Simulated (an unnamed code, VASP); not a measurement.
# One calculation of C, two programs

File POSCAR:

```
C
1.0
    2.4558472513      0.0000000000      0.0000000000
   -1.2279236257      2.1268261075      0.0000000000
    0.0000000000      0.0000000000     49.1424379057
C
16
Direct
    0.6666666667      0.3333333333      0.1526175810
    0.3333333333      0.6666666667      0.1526191323
    0.6666666667      0.3333333333      0.2244316482
    0.0000000000      0.0000000000      0.2244300970
    0.3333333333      0.6666666667      0.2960342595
    0.6666666667      0.3333333333      0.2960306978
    0.6666666667      0.3333333333      0.4641969135
    0.3333333333      0.6666666667      0.4642004752
    0.3333333333      0.6666666667      0.5357995248
    0.0000000000      0.0000000000      0.5358010761
    0.6666666667      0.3333333333      0.6076120407
    0.3333333333      0.6666666667      0.6076135920
    0.0000000000      0.0000000000      0.6792162033
    0.3333333333      0.6666666667      0.6792126416
    0.3333333333      0.6666666667      0.8473788572
    0.0000000000      0.0000000000      0.8473824190
```

INCAR.step1

```
SYSTEM = C
ALGO = Normal ; DIPOL = 0.5 0.5 0.476
EDIFF = 1E-4 ; ENCUT = 520
GGA = PE ; IDIPOL = 3
ISMEAR = 0 ; LASPH = .TRUE.
LCHARG = .FALSE. ; LDIPOL = .TRUE.
LREAL = Auto ; LWAVE = .TRUE.
NBANDS = 46 ; NELM = 100
PREC = Accurate ; SIGMA = 0.1
```

Contents of INCAR.step2:

```
SYSTEM = C
ALGO = Normal ; DIPOL = 0.5 0.5 0.476
EDIFF = 1E-7 ; ENCUT = 520
IDIPOL = 3 ; ISIF = 2
ISMEAR = 0 ; ISTART = 1
LASPH = .TRUE. ; LCHARG = .TRUE.
LDIPOL = .TRUE. ; LELF = .TRUE.
LMIXTAU = .TRUE. ; LREAL = Auto
LVACPOTAV = .TRUE. ; LVHAR = .TRUE.
LWAVE = .FALSE. ; METAGGA = R2SCAN
NBANDS = 46 ; NELM = 100
PREC = Accurate ; SIGMA = 0.1
```

The input KPOINTS:

```
k-points
0
G
  2 2 1
  0 0 0
```

Input for the unnamed code:

```yaml
crystal:
  lattice:
    - [2.4558472513, 0.0, 0.0]
    - [-1.2279236257, 2.1268261075, 0.0]
    - [0.0, 0.0, 49.1424379057]
  atoms:
    - { symbol: C, position: [0.6666666667, 0.3333333333, 0.152617581] }
    - { symbol: C, position: [0.3333333333, 0.6666666667, 0.1526191323] }
    - { symbol: C, position: [0.6666666667, 0.3333333333, 0.2244316482] }
    - { symbol: C, position: [0.0, 0.0, 0.224430097] }
    - { symbol: C, position: [0.3333333333, 0.6666666667, 0.2960342595] }
    - { symbol: C, position: [0.6666666667, 0.3333333333, 0.2960306978] }
    - { symbol: C, position: [0.6666666667, 0.3333333333, 0.4641969135] }
    - { symbol: C, position: [0.3333333333, 0.6666666667, 0.4642004752] }
    - { symbol: C, position: [0.3333333333, 0.6666666667, 0.5357995248] }
    - { symbol: C, position: [0.0, 0.0, 0.5358010761] }
    - { symbol: C, position: [0.6666666667, 0.3333333333, 0.6076120407] }
    - { symbol: C, position: [0.3333333333, 0.6666666667, 0.607613592] }
    - { symbol: C, position: [0.0, 0.0, 0.6792162033] }
    - { symbol: C, position: [0.3333333333, 0.6666666667, 0.6792126416] }
    - { symbol: C, position: [0.3333333333, 0.6666666667, 0.8473788572] }
    - { symbol: C, position: [0.0, 0.0, 0.847382419] }
basis:
  ecutwfc: 500
kpoints:
  mp_grid: { grid: [2, 2, 1] }
hamiltonian:
  xc: r2scan
scf:
  occupations: { method: gaussian, width: 0.1 }
output:
  forces: true
  stress: true
  eigenvalues: true
efield:
  axis: 3
  dipole_correction: true
  ramp_width: 0.04
```

Alike in both runs: task single point; functional r2SCAN; k mesh 2 × 2 × 1; occupations gaussian, width 0.1 eV; no spin polarisation.

|  | VASP | unnamed code |
| --- | --- | --- |
| version | VASP 6.6.1 | unnamed code |
| potentials or method | VASP PAW PBE potentials, release 64 (C) | scalar-relativistic, plane waves, PAW |
| plane-wave cutoff (eV) | 520 | 500 |
| valence electrons in the cell | 64 | 64 |

|  | VASP | unnamed code | unnamed code less VASP |
| --- | --- | --- | --- |
| gap on the k mesh at the Fermi level (eV) | 3.93 | 3.93 | +0.003 |
| least direct gap on the mesh (eV) | 3.93 | 3.93 | +0.003 |
| rms of the force components (eV/Å) | 0.025 | 0.024 | -0.0008 |

VASP's potentials were made for PBE, not for r2SCAN. Atom by atom the forces differ by 0.003 eV/Å (rms over components).

The k mesh is coarse, so the values compare programs but aren't converged.

How long it took:

|  | unnamed code | VASP |
| --- | --- | --- |
| wall time | 6.2 s | not given |
| run on | 2 threads | 1 core |
| processor | Arm Neoverse V1 | AMD EPYC 9R45 (Zen 5) |
| launch command | `dft run input.yaml --threads 2 --pin off --max-ram 5120MiB --backend cpu --events-out ev --progress --plain --runs-dir out` | `mpirun -np 1 vasp_std > vasp.out` |

Each run was timed once on a shared host, so it is rough. A time includes anything else that the run computed. The unnamed code was a development build. These times show the scale of the cost.
